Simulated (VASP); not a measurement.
# GaP2 (I4_122) in VASP: further runs, part 2 of 2

VASP 6.6.1. The steps go on from the part before.

## Step 3: Single point, PBE

File INCAR:

```
SYSTEM = GaP2
PREC = Accurate
ENCUT = 500
EDIFF = 1E-6
ISMEAR = 0
SIGMA = 0.1
LREAL = .FALSE.
LASPH = .TRUE.
NELM = 120
ALGO = Normal
ISIF = 2
LWAVE = .FALSE.
LCHARG = .FALSE.
GGA = PE
NBANDS = 32
GGA_COMPAT = .FALSE.
```

File KPOINTS:

```
Automatic mesh
0
G
  4 4 4
  0 0 0
```

File POSCAR:

```
GaP2
1.0
   -3.6531972317      3.6531972317      2.3369456588
    3.6531972317     -3.6531972317      2.3369456588
    3.6531972317      3.6531972317     -2.3369456588
Ga P
2 4
Direct
    0.7500000000      0.2500000000      0.5000000000
    0.0000000000      0.0000000000      0.0000000000
    0.3750000000      0.5599711444      0.6849711444
    0.3099711444      0.1250000000      0.6849711444
    0.8750000000      0.6900288556      0.3150288556
    0.4400288556      0.6250000000      0.3150288556
```

Potentials or basis: VASP PAW PBE potentials, release 64 (Ga_d, P).

Started as:

```bash
cat potpaw_PBE.64/Ga_d/POTCAR potpaw_PBE.64/P/POTCAR > POTCAR
mpirun -np 1 vasp_std > vasp.out
```

OUTCAR:

```text
SYSTEM = GaP2
   PREC = Accurate
   ENCUT = 500
   EDIFF = 1E-6
   ISMEAR = 0
   LREAL = .FALSE.
   LASPH = .TRUE.
   NELM = 120
   ISIF = 2
   GGA = PE

 ion  position               nearest neighbor table
   1  0.750  0.250  0.500-   3 2.58   6 2.58   5 2.58   4 2.58
   2  0.000  0.000  0.000-   6 2.58   4 2.58   5 2.58   3 2.58
   3  0.375  0.560  0.685-   4 2.24   6 2.24   1 2.58   2 2.58
   4  0.310  0.125  0.685-   3 2.24   5 2.24   1 2.58   2 2.58
   5  0.875  0.690  0.315-   4 2.24   6 2.24   1 2.58   2 2.58
   6  0.440  0.625  0.315-   3 2.24   5 2.24   1 2.58   2 2.58

  LATTYP: Found a body centered tetragonal cell.
 ALAT       =     7.3063944634
 C/A-ratio  =     0.6396987380

  Lattice vectors:

 A1 = (  -3.6531972317,   3.6531972317,   2.3369456588)
 A2 = (   3.6531972317,  -3.6531972317,   2.3369456588)
 A3 = (   3.6531972317,   3.6531972317,  -2.3369456588)

Analysis of symmetry for initial positions (statically):
=====================================================================
 Subroutine PRICEL returns:
 Original cell was already a primitive cell.

 Routine SETGRP: Setting up the symmetry group for a
 body centered tetragonal supercell.

 Subroutine GETGRP returns: Found  8 space group operations
 (whereof  4 operations were pure point group operations)
 out of a pool of 16 trial point group operations.

The static configuration has the point symmetry D_2 .
 The point group associated with its full space group is D_4 .

Analysis of symmetry for dynamics (positions and initial velocities):
=====================================================================
 Subroutine PRICEL returns:
 Original cell was already a primitive cell.

 Routine SETGRP: Setting up the symmetry group for a
 body centered tetragonal supercell.

 Subroutine GETGRP returns: Found  8 space group operations
 (whereof  4 operations were pure point group operations)
 out of a pool of 16 trial point group operations.

The dynamic configuration has the point symmetry D_2 .
 The point group associated with its full space group is D_4 .

 Subroutine INISYM returns: Found  8 space group operations
 (whereof  4 operations are pure point group operations),
 and found     1 'primitive' translations

----------------------------------------------------------------------------------------

                                     Primitive cell

  volume of cell :     124.7541

  direct lattice vectors                    reciprocal lattice vectors
    -3.653197232  3.653197232  2.336945659     0.000000000  0.136866413  0.213954483
     3.653197232 -3.653197232  2.336945659     0.136866413  0.000000000  0.213954483
     3.653197232  3.653197232 -2.336945659     0.136866413  0.136866413  0.000000000

  length of vectors
     5.670362867  5.670362867  5.670362867     0.253986093  0.253986093  0.193558337

  position of ions in fractional coordinates (direct lattice)
     0.750000000  0.250000000  0.500000000
     0.000000000  0.000000000  0.000000000
     0.375000000  0.559971144  0.684971144
     0.309971144  0.125000000  0.684971144
     0.875000000  0.690028856  0.315028856
     0.440028856  0.625000000  0.315028856

[... 40 lines left out ...]
  0.250000  0.250000  0.000000      8.000000
  0.500000  0.250000  0.000000     16.000000
 -0.250000  0.250000  0.000000      4.000000
  0.500000  0.500000  0.000000      2.000000
  0.250000  0.250000  0.250000      2.000000
 -0.250000  0.250000  0.250000      4.000000
  0.500000  0.500000  0.250000      4.000000
 -0.250000  0.500000  0.250000      8.000000
 -0.250000 -0.250000  0.250000      2.000000
  0.500000  0.500000  0.500000      1.000000
   k-points           NKPTS =     13   k-points in BZ     NKDIM =     13   number of bands    NBANDS=     32
   number of dos      NEDOS =    301   number of ions     NIONS =      6
   total plane-waves  NPLWV =  74088
   dimension x,y,z NGX =    42 NGY =   42 NGZ =   42
   dimension x,y,z NGXF=    84 NGYF=   84 NGZF=   84
   ions per type =               2   4
   NGX,Y,Z   is equivalent  to a cutoff of  12.31, 12.31, 12.31 a.u.
   NGXF,Y,Z  is equivalent  to a cutoff of  24.63, 24.63, 24.63 a.u.
 SYSTEM =  GaP2
   PREC   = accura    normal or accurate (medium, high low for compatibility)
   ISTART =      0    job   : 0-new  1-cont  2-samecut
   ICHARG =      2    charge: 1-file 2-atom 10-const
   ISPIN  =      1    spin polarized calculation?
   LNONCOLLINEAR =      F non collinear calculations
   LSORBIT =      F    spin-orbit coupling
   LASPH  =      T    aspherical Exc in radial PAW
   ENCUT  =  500.0 eV  36.75 Ry    6.06 a.u.  10.34 10.34 10.34*2*pi/ulx,y,z
   NELM   =    120;   NELMIN=  2; NELMDL= -5     # of ELM steps
   EDIFF  = 0.1E-05   stopping-criterion for ELM
   LREAL  =      F    real-space projection
   EDIFFG = 0.1E-04   stopping-criterion for IOM
   NSW    =      0    number of steps for IOM
   IBRION =     -1    ionic relax: 0-MD 1-quasi-New 2-CG
   NFREE  =      0    steps in history (QN), initial steepest desc. (CG)
   ISIF   =      2    stress and relaxation
   ISYM   =      2    0-nonsym 1-usesym 2-fastsym
   POTIM  = 0.5000    time-step for ionic-motion
   TEBEG  =    0.0;   TEEND  =   0.0 temperature during run
   PSTRESS=    0.0 pullay stress
   NELECT =      46.0000    total number of electrons
   NUPDOWN=      -1.0000    fix difference up-down
   EMIN   =  10.00;   EMAX   =-10.00  energy-range for DOS
   EFERMI =   0.00;   METHOD = LEGACY
   ISMEAR =     0;   SIGMA  =   0.10  broadening in eV -4-tet -1-fermi 0-gaus
   EFERMI_NEDOS =   21; number of points for ismear=-14 and -15
   IALGO  =     38    algorithm
   IMIX   =      4    mixing-type and parameters
     AMIX     =   0.40;   BMIX     =  1.00
     AMIX_MAG =   1.60;   BMIX_MAG =  1.00
  volume/ion in A,a.u.               =      20.79       140.31
  Fermi-wavevector in a.u.,A,eV,Ry     =   1.173931  2.218408 18.750372  1.378113
  Thomas-Fermi vector in A             =   2.310336
   LORBIT       =      0    0 simple, 1 ext, 2 COOP (PROOUT), +10 PAW based schemes
   GGA     = PE    functional components
   LHFCALC =     F    Hartree Fock is set to
   AEXX    =    0.0000 exact exchange contribution
   IVDW    =     0    specifies the selected vdW correction
   LEPSILON=     F    determine dielectric tensor
   LRPA    =     F    only Hartree local field effects (RPA)
 non-spin polarized calculation
 Gauss-broadening in eV      SIGMA  =   0.10
  energy-cutoff  :      500.00
  volume of cell :      124.75
 maximum number of plane-waves:      3180
 NGX is ok and might be reduce to    42

 number of electron      45.9999977 magnetization

 Free energy of the ion-electron system (eV)
  ---------------------------------------------------
  ext. energy  EPLUGINS =         0.00000000
  ---------------------------------------------------
  free energy    TOTEN  =       -27.38715609 eV

  energy without entropy =      -27.38633905  energy(sigma->0) =      -27.38674757

 E-fermi :   5.6476     XC(G=0):  -9.6734

 val. band max:        5.4788958393   @ k =   0.2500   0.2500   0.0000
 cond. band min:       5.8055926452   @ k =   0.2500   0.2500   0.2500
 fundamental gap:      0.3266968059
 Fermi energy:         5.6476357936

 k-point     1 :       0.0000    0.0000    0.0000
  band No.  band energies     occupation
      1      -9.6930      2.00000
      2      -9.5838      2.00000
      3      -9.5838      2.00000
      4      -9.5816      2.00000
      5      -9.5730      2.00000
      6      -9.5689      2.00000
[... 444 lines left out ...]
     31      10.1235      0.00000
     32      10.1324      0.00000

------------------------ aborting loop because EDIFF is reached ----------------------------------------

  FORCE on cell =-STRESS in cart. coord.  units (eV):
  Direction    XX          YY          ZZ          XY          YZ          ZX
  --------------------------------------------------------------------------------------
  -------------------------------------------------------------------------------------
  Total       -0.0024051     -0.0024051      0.0126181      0.0000000      0.0000000      0.0000000
  in kB       -0.0308884     -0.0308884      0.1620499      0.0000000      0.0000000      0.0000000
  external PRESSURE =       0.0334244 kB  Pullay stress =       0.0000000 kB

 VOLUME and BASIS-vectors are now :
 -----------------------------------------------------------------------------
  energy-cutoff  :      500.00
  volume of cell :      124.75
      direct lattice vectors                 reciprocal lattice vectors
    -3.653197232  3.653197232  2.336945659     0.000000000  0.136866413  0.213954483
     3.653197232 -3.653197232  2.336945659     0.136866413  0.000000000  0.213954483
     3.653197232  3.653197232 -2.336945659     0.136866413  0.136866413  0.000000000

 POSITION                                       TOTAL-FORCE (eV/Angst)
 -----------------------------------------------------------------------------------
      0.00000      3.65320      1.16847         0.000000     -0.000000      0.000000
      0.00000      0.00000      0.00000         0.000000     -0.000000     -0.000000
      3.17807      1.82660      0.58424        -0.030103     -0.000000      0.000000
      1.82660      3.17807     -0.58424         0.000000     -0.030103      0.000000
      0.47513      1.82660      2.92118         0.030103     -0.000000     -0.000000
      1.82660      0.47513      1.75271         0.000000      0.030103     -0.000000
 -----------------------------------------------------------------------------------
    total drift:                               -0.000000      0.000000      0.000000

  FREE ENERGIE OF THE ION-ELECTRON SYSTEM (eV)
  ---------------------------------------------------
  free  energy   TOTEN  =       -27.3871560852 eV

  energy  without entropy=      -27.3863390513  energy(sigma->0) =      -27.38674757
```

stdout:

```text
POSCAR found type information on POSCAR GaP
 POSCAR found :  2 types and       6 ions
 scaLAPACK will be used
 LDA part: xc-table for (Slater+PW92), standard interpolation
 POSCAR, INCAR and KPOINTS ok, starting setup
 FFT: planning ... GRIDC
 FFT: planning ... GRID_SOFT
 FFT: planning ... GRID
 WAVECAR not read
 entering main loop
```

Wall time 58 s (1 thread of Intel Xeon 8481C, shared host); peak memory 0.27 GiB.

Results:

```yaml
Free_energy: -27.3872 eV
Pressure: 0.0 GPa
Largest_force: 0.030 eV/Å
Band_gap_on_the_k_mesh: zero (bands 23 and 24 overlap by 0.67 eV)
```

Forces in eV/Å, atoms in the order of the input:
```
Ga   0.000  0.000  0.000
Ga   0.000  0.000  0.000
P   -0.030  0.000  0.000
P    0.000 -0.030  0.000
P    0.030  0.000  0.000
P    0.000  0.030  0.000
```

Caveat: the k points lie up to 0.40 Å⁻¹ apart, too coarse for converged energies and pressures of a metal; semilocal functionals underestimate gaps, and a narrow one can read as zero.

The gap in the log of VASP goes by the Fermi energy; the results here count the filled bands.